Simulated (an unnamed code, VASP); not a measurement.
Fe: VASP beside the unnamed code

```
Fe
1.0
     2.41459    0.00000    0.00000
     0.00000    3.94301    0.00000
     0.00000    0.00000   18.27650
Fe
3
Cartesian
  0.9249 0.0000 8.0482
  2.4146 1.9715 9.1383
  1.4897 0.0000 10.2283
```

Alike in both runs: functional PBEsol; k mesh 14 × 8 × 1; occupations fermi-dirac, width 0.08 eV; collinear spin.

The unnamed code relaxed the structure, and its values are those at the end. VASP's run is a single point on that final structure, the one shown.

|  | VASP | unnamed code |
| --- | --- | --- |
| version | VASP 6.6.1 | unnamed code |
| potentials or method | VASP PAW PBE potentials, release 64 (Fe) | PAW with the unnamed code's default frozen-core files, scalar-relativistic |
| plane-wave cutoff (eV) | 520 | 420 |
| valence electrons in the cell | 24 | 48 |

```tsv
	VASP	unnamed code	unnamed code less VASP
rms of the force components (eV/Å)	0.013	0.006	-0.0075
net moment per atom (μB)	2.73	2.72	-0.004
size of the moment on the site where the two differ most (μB)	2.74	2.67	-0.076
```

VASP's potentials were made for PBE, not for PBEsol. Site moments also hang on the region over which each program counts them. With one functional, cell and mesh, what is left measures potentials, basis and numerics. VASP's potentials hold 24 valence electrons a cell and the unnamed code's 48, so a difference there can come from the potentials and not from the codes. The unnamed code's warnings: stress scf threshold loose.

Cost of the runs:

- unnamed code: 67 s of wall time on 2 threads of an Intel Xeon 6975P-C (Granite Rapids), started by `dft run input.yaml --threads 2 --pin off --max-ram 6144MiB --backend cpu --events-out ev --progress --plain --runs-dir out`.

Each time is that of a single run on a shared host, so it is rough. The unnamed code's time covers its whole relaxation, of 5 steps. The unnamed code was a development build. These times show the scale of the cost.
